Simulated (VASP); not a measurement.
# GaSb in VASP: settings compared

The runs below take GaSb through single point, with PBE+D3(BJ), PBEsol+D3(BJ).

Everything below comes from runs of VASP 6.6.1. Logs are shortened: lines on timing, memory, paths and dates and some standing lists are left out, and cuts for length are marked.

### Step 1. The cell of the first run

The cell holds a slab with vacuum, 4 atoms: a = 4.349 Å, b = 4.349 Å, c = 18.910 Å, α = 90.00°, β = 90.00°, γ = 120.00°.

### Step 2. Single point, PBE+D3(BJ) (layers slid over each other)

Contents of INCAR:

```
SYSTEM = GaSb
ALGO = Normal
DIPOL = 0.5 0.5 0.390
EDIFF = 1E-6
ENCUT = 400
GGA = PE
GGA_COMPAT = .False.
IDIPOL = 3
ISIF = 2
ISMEAR = 0
IVDW = 12
LASPH = .True.
LCHARG = .True.
LDIPOL = .True.
LELF = .True.
LREAL = .False.
LVACPOTAV = .True.
LVHAR = .True.
LWAVE = .False.
NBANDS = 26
NELM = 120
NELMDL = -8
PREC = Accurate
SIGMA = 0.05
```

Contents of KPOINTS:

```
k-points
0
Gamma
  6 6 1
  0 0 0
```

Contents of POSCAR:

```
GaSb
1.0
    4.3491655765      0.0000000000      0.0000000000
   -2.1745827882      3.7664878745      0.0000000000
    0.0000000000      0.0000000000     18.9102903910
Ga Sb
2 2
Direct
    0.3333333333      0.6666666667      0.2752546411
    1.0000000000      1.0000000000      0.5425770932
    0.6666666667      0.3333333333      0.2379656741
    0.6666666667      1.3333333333      0.5052881261
```

Potentials or basis: VASP PAW PBE potentials, release 64 (Ga_d, Sb).

Command:

```
$ cat potpaw_PBE.64/Ga_d/POTCAR potpaw_PBE.64/Sb/POTCAR > POTCAR
$ mpirun -np 1 vasp_std > vasp.out
```

OUTCAR:

```text
SYSTEM = GaSb
   EDIFF = 1E-6
   ENCUT = 400
   GGA = PE
   ISIF = 2
   ISMEAR = 0
   IVDW = 12
   LASPH = .True.
   LREAL = .False.
   NELM = 120
   NELMDL = -8
   PREC = Accurate
 IVDW          = 12

 ion  position               nearest neighbor table
   1  0.333  0.667  0.275-   3 2.61   3 2.61   3 2.61
   2  0.000  0.000  0.543-   4 2.61   4 2.61   4 2.61
   3  0.667  0.333  0.238-   1 2.61   1 2.61   1 2.61
   4  0.667  0.333  0.505-   2 2.61   2 2.61   2 2.61

  LATTYP: Found a hexagonal cell.
 ALAT       =     4.3491655765
 C/A-ratio  =     4.3480272384

  Lattice vectors:

 A1 = (   4.3491655765,   0.0000000000,   0.0000000000)
 A2 = (  -2.1745827882,   3.7664878745,   0.0000000000)
 A3 = (   0.0000000000,   0.0000000000,  18.9102903910)

Analysis of symmetry for initial positions (statically):
=====================================================================
 Subroutine PRICEL returns:
 Original cell was already a primitive cell.

 Routine SETGRP: Setting up the symmetry group for a
 hexagonal supercell.

 Subroutine GETGRP returns: Found  6 space group operations
 (whereof  6 operations were pure point group operations)
 out of a pool of 24 trial point group operations.

The static configuration has the point symmetry C_3v.

Analysis of symmetry for dynamics (positions and initial velocities):
=====================================================================
 Subroutine PRICEL returns:
 Original cell was already a primitive cell.

 Routine SETGRP: Setting up the symmetry group for a
 hexagonal supercell.

 Subroutine GETGRP returns: Found  6 space group operations
 (whereof  6 operations were pure point group operations)
 out of a pool of 24 trial point group operations.

The dynamic configuration has the point symmetry C_3v.

 Subroutine INISYM returns: Found  6 space group operations
 (whereof  6 operations are pure point group operations),
 and found     1 'primitive' translations

----------------------------------------------------------------------------------------

                                     Primitive cell

  volume of cell :     309.7710

  direct lattice vectors                    reciprocal lattice vectors
     4.349165576  0.000000000  0.000000000     0.229929163  0.132749664  0.000000000
    -2.174582788  3.766487875  0.000000000     0.000000000  0.265499328  0.000000000
     0.000000000  0.000000000 18.910290391     0.000000000  0.000000000  0.052881261

  length of vectors
     4.349165576  4.349165576 18.910290391     0.265499328  0.265499328  0.052881261

  position of ions in fractional coordinates (direct lattice)
     0.333333333  0.666666667  0.275254641
     0.000000000  0.000000000  0.542577093
     0.666666667  0.333333333  0.237965674
     0.666666667  0.333333333  0.505288126

  ion indices of the primitive-cell ions
   primitive index   ion index
                 1           1
                 2           2
                 3           3
                 4           4

----------------------------------------------------------------------------------------

 KPOINTS: k-points

Automatic generation of k-mesh.
 Grid dimensions read from file:
 generate k-points for:    6    6    1

 Generating k-lattice:

  Cartesian coordinates                     Fractional coordinates (reciprocal lattice)
     0.038321527  0.022124944  0.000000000     0.166666667  0.000000000  0.000000000
     0.000000000  0.044249888  0.000000000     0.000000000  0.166666667  0.000000000
     0.000000000  0.000000000  0.052881261     0.000000000  0.000000000  1.000000000

  Length of vectors
     0.044249888  0.044249888  0.052881261

  Shift w.r.t. Gamma in fractional coordinates (k-lattice)
     0.000000000  0.000000000  0.000000000

 Subroutine IBZKPT returns following result:
 ===========================================

 Found      7 irreducible k-points:

 Following reciprocal coordinates:
            Coordinates               Weight
  0.000000  0.000000  0.000000      1.000000
  0.166667 -0.000000  0.000000      6.000000
  0.333333  0.000000  0.000000      6.000000
  0.500000 -0.000000  0.000000      3.000000
  0.166667  0.166667  0.000000      6.000000
  0.333333  0.166667  0.000000     12.000000
  0.333333  0.333333  0.000000      2.000000
   k-points           NKPTS =      7   k-points in BZ     NKDIM =      7   number of bands    NBANDS=     26
   number of dos      NEDOS =    301   number of ions     NIONS =      4
   total plane-waves  NPLWV =  98784
   dimension x,y,z NGX =    28 NGY =   28 NGZ =  126
   dimension x,y,z NGXF=    56 NGYF=   56 NGZF=  252
   ions per type =               2   2
   NGX,Y,Z   is equivalent  to a cutoff of  10.70, 10.70, 11.08 a.u.
   NGXF,Y,Z  is equivalent  to a cutoff of  21.41, 21.41, 22.15 a.u.
 SYSTEM =  GaSb
   PREC   = accura    normal or accurate (medium, high low for compatibility)
   ISTART =      0    job   : 0-new  1-cont  2-samecut
   ICHARG =      2    charge: 1-file 2-atom 10-const
   ISPIN  =      1    spin polarized calculation?
   LNONCOLLINEAR =      F non collinear calculations
   LSORBIT =      F    spin-orbit coupling
   LASPH  =      T    aspherical Exc in radial PAW
   ENCUT  =  400.0 eV  29.40 Ry    5.42 a.u.   7.09  7.09 30.84*2*pi/ulx,y,z
   NELM   =    120;   NELMIN=  2; NELMDL= -8     # of ELM steps
   EDIFF  = 0.1E-05   stopping-criterion for ELM
   LREAL  =      F    real-space projection
   EDIFFG = 0.1E-04   stopping-criterion for IOM
   NSW    =      0    number of steps for IOM
   IBRION =     -1    ionic relax: 0-MD 1-quasi-New 2-CG
   NFREE  =      0    steps in history (QN), initial steepest desc. (CG)
   ISIF   =      2    stress and relaxation
   ISYM   =      2    0-nonsym 1-usesym 2-fastsym
   POTIM  = 0.5000    time-step for ionic-motion
   TEBEG  =    0.0;   TEEND  =   0.0 temperature during run
   PSTRESS=    0.0 pullay stress
   NELECT =      36.0000    total number of electrons
   NUPDOWN=      -1.0000    fix difference up-down
   EMIN   =  10.00;   EMAX   =-10.00  energy-range for DOS
   EFERMI =   0.00;   METHOD = LEGACY
   ISMEAR =     0;   SIGMA  =   0.05  broadening in eV -4-tet -1-fermi 0-gaus
   EFERMI_NEDOS =   21; number of points for ismear=-14 and -15
   IALGO  =     38    algorithm
   IMIX   =      4    mixing-type and parameters
     AMIX     =   0.40;   BMIX     =  1.00
     AMIX_MAG =   1.60;   BMIX_MAG =  1.00
  volume/ion in A,a.u.               =      77.44       522.61
  Fermi-wavevector in a.u.,A,eV,Ry     =   0.798906  1.509713  8.683919  0.638250
  Thomas-Fermi vector in A             =   1.905907
   LORBIT       =      0    0 simple, 1 ext, 2 COOP (PROOUT), +10 PAW based schemes
   GGA     = PE    functional components
   LHFCALC =     F    Hartree Fock is set to
   AEXX    =    0.0000 exact exchange contribution
   IVDW    =    12    specifies the selected vdW correction
   LEPSILON=     F    determine dielectric tensor
   LRPA    =     F    only Hartree local field effects (RPA)
 non-spin polarized calculation
 Gauss-broadening in eV      SIGMA  =   0.05
  energy-cutoff  :      400.00
  volume of cell :      309.77
 maximum number of plane-waves:      5661
   NGX = 15   NGY = 15   NGZ = 61

 number of electron      36.0000020 magnetization

 dipolmoment           0.000000      0.000000     -0.078284 electrons x Angstroem

 Free energy of the ion-electron system (eV)
  ---------------------------------------------------
  ext. energy  EPLUGINS =         0.00000000
  ---------------------------------------------------
  free energy    TOTEN  =       -13.16831058 eV

  energy without entropy =      -13.16831058  energy(sigma->0) =      -13.16831058

 E-fermi :  -1.0200     XC(G=0):  -4.3075

 val. band max:       -1.2571975799   @ k =   0.3333   0.3333   0.0000
 cond. band min:      -0.7864786452   @ k =   0.0000   0.0000   0.0000
 fundamental gap:      0.4707189347
 Fermi energy:        -1.0199791940

 k-point     1 :       0.0000    0.0000    0.0000
  band No.  band energies     occupation
      1     -16.2739      2.00000
      2     -16.2193      2.00000
      3     -16.2193      2.00000
      4     -16.1561      2.00000
      5     -16.1561      2.00000
      6     -15.9093      2.00000
[... 18 lines left out ...]
     25       2.8910      0.00000
     26       2.8910      0.00000

 k-point     2 :       0.1667   -0.0000    0.0000
  band No.  band energies     occupation
      1     -16.2695      2.00000
      2     -16.2233      2.00000
      3     -16.2195      2.00000
      4     -16.1585      2.00000
      5     -16.1518      2.00000
      6     -15.9048      2.00000
[... 18 lines left out ...]
     25       3.3871      0.00000
     26       3.4203      0.00000

 k-point     3 :       0.3333    0.0000    0.0000
  band No.  band energies     occupation
      1     -16.2604      2.00000
      2     -16.2316      2.00000
      3     -16.2198      2.00000
      4     -16.1635      2.00000
      5     -16.1432      2.00000
      6     -15.8956      2.00000
[... 18 lines left out ...]
     25       4.5304      0.00000
     26       4.8039      0.00000

 k-point     4 :       0.5000   -0.0000    0.0000
  band No.  band energies     occupation
      1     -16.2552      2.00000
      2     -16.2363      2.00000
      3     -16.2201      2.00000
      4     -16.1660      2.00000
      5     -16.1387      2.00000
      6     -15.8903      2.00000
[... 18 lines left out ...]
     25       4.8996      0.00000
     26       5.0649      0.00000

 k-point     5 :       0.1667    0.1667    0.0000
  band No.  band energies     occupation
      1     -16.2625      2.00000
      2     -16.2292      2.00000
      3     -16.2202      2.00000
      4     -16.1619      2.00000
      5     -16.1458      2.00000
      6     -15.8977      2.00000
[... 18 lines left out ...]
     25       3.6547      0.00000
     26       4.0902      0.00000

 k-point     6 :       0.3333    0.1667    0.0000
  band No.  band energies     occupation
      1     -16.2538      2.00000
      2     -16.2364      2.00000
      3     -16.2211      2.00000
      4     -16.1651      2.00000
      5     -16.1400      2.00000
      6     -15.8889      2.00000
[... 18 lines left out ...]
     25       4.2006      0.00000
     26       4.8419      0.00000

 k-point     7 :       0.3333    0.3333    0.0000
  band No.  band energies     occupation
      1     -16.2466      2.00000
      2     -16.2418      2.00000
      3     -16.2223      2.00000
      4     -16.1655      2.00000
      5     -16.1392      2.00000
      6     -15.8821      2.00000
[... 18 lines left out ...]
     25       4.6142      0.00000
     26       4.9669      0.00000

------------------------ aborting loop because EDIFF is reached ----------------------------------------

 Edisp (eV)   -0.70611

 E8    (eV) :    -0.3379

  FORCE on cell =-STRESS in cart. coord.  units (eV):
  Direction    XX          YY          ZZ          XY          YZ          ZX
  --------------------------------------------------------------------------------------
  -------------------------------------------------------------------------------------
  Total      -0.15934    -0.15934    -0.51609    -0.00000    -0.00000    -0.00000
  in kB      -0.82410    -0.82410    -2.66926    -0.00000    -0.00000    -0.00000
  external pressure =       -1.44 kB  Pullay stress =        0.00 kB

 VOLUME and BASIS-vectors are now :
 -----------------------------------------------------------------------------
  energy-cutoff  :      400.00
  volume of cell :      309.77
      direct lattice vectors                 reciprocal lattice vectors
     4.349165576  0.000000000  0.000000000     0.229929163  0.132749664  0.000000000
    -2.174582788  3.766487875  0.000000000     0.000000000  0.265499328  0.000000000
     0.000000000  0.000000000 18.910290391     0.000000000  0.000000000  0.052881261

 POSITION                                       TOTAL-FORCE (eV/Angst)
 -----------------------------------------------------------------------------------
     -0.00000      2.51099      5.20515        -0.000000     -0.000000      0.083626
      0.00000      0.00000     10.26029         0.000000     -0.000000      0.020141
      2.17458      1.25550      4.50000        -0.000000      0.000000      0.009001
      2.17458      1.25550      9.55515         0.000000     -0.000000     -0.112768
 -----------------------------------------------------------------------------------
    total drift:                               -0.000001      0.000001     -0.002414

  FREE ENERGIE OF THE ION-ELECTRON SYSTEM (eV)
  ---------------------------------------------------
  free  energy   TOTEN  =       -13.8744246981 eV

  energy  without entropy=      -13.8744246981  energy(sigma->0) =      -13.87442470

 vacuum level on the upper side and lower side of the slab         2.954         3.819
```

Run time: 86 s. Hardware: 1 thread of Intel Xeon (Emerald Rapids), shared host; peak memory 0.3 GiB.

What came out:

| Property | Result |
| --- | --- |
| Free energy | -13.8744 eV |
| Largest force | 0.113 eV/Å |
| Band gap on the k mesh | 0.47 eV (least direct gap 0.54 eV) |
| Dispersion energy per atom | -0.177 eV |

Forces on the atoms (eV/Å):
```
Ga   0.000  0.000  0.084
Ga   0.000  0.000  0.020
Sb   0.000  0.000  0.009
Sb   0.000  0.000 -0.113
```

Caveat: the cell differs from its parent crystal (layers slid over each other); semilocal functionals underestimate gaps, and a narrow one can read as zero; spin-orbit coupling is left out, which moves the levels of the heavy elements.

### Step 3. Single point, PBE+D3(BJ) (layers slid over each other)

Contents of INCAR:

```
PREC     = Accurate       # precision mode
ENCUT    = 400            # plane-wave cutoff, eV
EDIFF    = 1E-6           # SCF threshold, eV
ISMEAR   = 0              # smearing method
SIGMA    = 0.05           # smearing width, eV
LREAL    = False          # projectors in reciprocal space
LASPH    = True           # aspherical terms in the spheres
NELM     = 120            # most SCF steps
ALGO     = Normal         # electronic algorithm
ISIF     = 2              # what is computed and relaxed
LWAVE    = False          # write WAVECAR
LCHARG   = False          # write CHGCAR
LDIPOL   = True         
IDIPOL   = 3            
DIPOL    = 0.5 0.5 0.390
GGA      = PE             # functional
IVDW     = 12             # dispersion correction
NBANDS   = 26             # bands
GGA_COMPAT= False        
NELMDL   = -8
```

Contents of KPOINTS:

```
Automatic mesh
0
Gamma
  6 6 1
```

Contents of POSCAR:

```
GaSb
1.0
    4.3491655765      0.0000000000      0.0000000000
   -2.1745827882      3.7664878745      0.0000000000
    0.0000000000      0.0000000000     18.9102903910
Ga Sb
2 2
Direct
    0.3333333333      0.6666666667      0.2752546411
    1.3333333333      0.6666666667      0.5425770932
    0.6666666667      0.3333333333      0.2379656741
    1.0000000000      1.0000000000      0.5052881261
```

Potentials or basis: VASP PAW PBE potentials, release 64 (Ga_d, Sb).

Command:

```
$ cat potpaw_PBE.64/Ga_d/POTCAR potpaw_PBE.64/Sb/POTCAR > POTCAR
$ mpirun -np 1 vasp_std > vasp.out
```

Wall time 90 s (1 thread of Intel Xeon (Emerald Rapids), shared host); peak memory 0.3 GiB.

It converged, with:

```yaml
Free_energy: -13.8905 eV
Largest_force: 0.128 eV/Å
Band_gap_on_the_k_mesh: 0.43 eV
Dispersion_energy_per_atom: -0.176 eV
```

Forces in eV/Å, atoms in the order of the input:
```
Ga   0.000  0.000  0.103
Ga   0.000  0.000 -0.002
Sb   0.000  0.000  0.027
Sb   0.000  0.000 -0.128
```

Levels at points of the mesh, in eV from the valence-band top:
```csv
k point,band 14,band 15,band 16,band 17,band 18,band 19,band 20,band 21,band 22,band 23
"(0.00, 0.00, 0.00)",-2.43,-0.48,-0.48,0.00,0.00,0.43,0.92,2.36,3.52,3.73
"(0.50, 0.00, 0.00)",-5.74,-1.82,-1.34,-1.09,-0.61,0.81,1.25,1.84,2.32,5.24
```

Caveat: the cell differs from its parent crystal (layers slid over each other); semilocal functionals underestimate gaps, and a narrow one can read as zero; spin-orbit coupling is left out, which moves the levels of the heavy elements.

### Step 4. Single point, PBEsol+D3(BJ)

Contents of INCAR:

```
  PREC = Accurate
  ENCUT = 400
  EDIFF = 1E-6
  ISMEAR = 0
  SIGMA = 0.05
  LREAL = False
  LASPH = True
  NELM = 120
  ALGO = Normal
  ISIF = 2
  LWAVE = False
  LCHARG = False
  LDIPOL = True
  IDIPOL = 3
  DIPOL = 0.5 0.5 0.390
  GGA = PS
  IVDW = 12
  NBANDS = 26
  GGA_COMPAT = False
  NELMDL = -8
```

KPOINTS is that of step 3.

POSCAR is that of step 3.

Command:

```
$ cat potpaw_PBE.64/Ga_d/POTCAR potpaw_PBE.64/Sb/POTCAR > POTCAR
$ mpirun -np 1 vasp_std > vasp.out
```

Run time: 99 s. Hardware: 1 thread of Intel Xeon 8481C, shared host; peak memory 0.3 GiB.

The run converged. Its results:

| Quantity | Value |
| --- | --- |
| Free energy | -15.0896 eV |
| Largest force | 0.191 eV/Å |
| Band gap on the k mesh | 0.41 eV |
| Dispersion energy per atom | -0.166 eV |

Forces in eV/Å, atoms in the order of the input:
```
Ga   0.000  0.000 -0.022
Ga   0.000  0.000 -0.160
Sb   0.000  0.000  0.191
Sb   0.000  0.000 -0.009
```

Levels at points of the mesh, in eV from the valence-band top:
```
           k point  band 16  band 17  band 18  band 19  band 20  band 21
(0.00, 0.00, 0.00)    -0.47     0.00     0.00     0.41     0.89     2.40
(0.50, 0.00, 0.00)    -1.34    -1.07    -0.62     0.81     1.23     1.81
```

Caveat: semilocal functionals underestimate gaps, and a narrow one can read as zero; the PAW data sets were made with another functional, which shifts forces and pressure a little; spin-orbit coupling is left out, which moves the levels of the heavy elements.

### Step 5. The runs side by side

| level | cell | gap on the mesh (eV) | largest force (eV/Å) |
| --- | --- | --- | --- |
| PBE+D3(BJ) | as given, atomic positions A | 0.47 | 0.11 |
| PBE+D3(BJ) | as given, atomic positions B | 0.43 | 0.13 |
| PBEsol+D3(BJ) | as given, atomic positions B | 0.41 | 0.19 |

Alike in all rows: task single point; potentials or basis VASP PAW PBE potentials, release 64 (Ga_d, Sb); no spin polarisation; k mesh 6 × 6 × 1; cutoff (eV) 400; smearing gaussian 0.05 eV.

Caveats: semilocal functionals underestimate gaps, and a narrow one can read as zero; spin-orbit coupling is left out, which moves the levels of the heavy elements; the PAW data sets were made with another functional, which shifts forces and pressure a little (at least some runs).

Total energies depend on the potentials used, so only differences within one code and one set of settings carry meaning.
